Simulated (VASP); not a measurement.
# Br: relaxation of cell and atoms with PBE

Crystal: Br.

```
Br
1.0
     5.92468    0.00000    0.00000
    -2.96234    5.13092    0.00000
     0.00000    0.00000    3.63208
Br
3
Direct
  0.00000 0.00000 0.00000
  0.33333 0.66667 0.50000
  0.66667 0.33333 0.50000
```

```
Program                : VASP 6.6.1
Task                   : relaxation of cell and atoms
Functional             : PBE
Potentials or basis    : VASP PAW PBE potentials, release 64 (Br)
Cutoff                 : 600 eV
k mesh                 : 9 × 9 × 12
Occupations            : gaussian, width 0.1 eV
Spin                   : no spin polarisation
Dipole correction      : no
Further INCAR settings : ALGO = Normal; EDIFF = 1e-06; IBRION = 2; EDIFFG = -0.01; NSW = 100; ISIF = 3
```

* Relaxed volume: 41.30 Å³/atom
* Relaxed cell: a = 7.483 Å, b = 7.483 Å, c = 2.555 Å, α = 90.00°, β = 90.00°, γ = 120.00°
* Space group after relaxing (to 0.1 Å): P6/mmm (No. 191)
* Pressure after relaxing: 0.0 GPa
* Band gap on the k mesh: zero (an odd number of electrons rules out a gap without spin polarisation)

Final structure:
```xyz
3
Lattice="7.4829 0.0000 0.0000 -3.7415 6.4804 0.0000 0.0000 0.0000 2.5548" Properties=species:S:1:pos:R:3 pbc="T T T"
Br    0.0000    0.0000    0.0000
Br    0.0000    4.3203    1.2774
Br    3.7415    2.1601    1.2774
```

Levels at points of the mesh, in eV from the Fermi level:
```csv
k point,band 6,band 7,band 8,band 9,band 10,band 11,band 12,band 13,band 14
"(0.00, 0.00, 0.00)",-2.76,-2.76,-2.03,-2.03,4.32,4.36,4.41,5.02,8.63
"(0.00, 0.00, 0.50)",-5.78,-0.22,-0.22,-0.01,-0.01,0.10,0.10,7.97,7.97
```

Wall time 83 min on 1 thread of Oxide Virtual Turin-like Processor, on a shared host, peak memory 0.31 GiB.

Caveat: a cell axis changed by over 15 % at a fixed basis, so the end point is rough; an odd number of electrons without spin polarisation forces a metal; a magnetic or distorted state may lie lower.
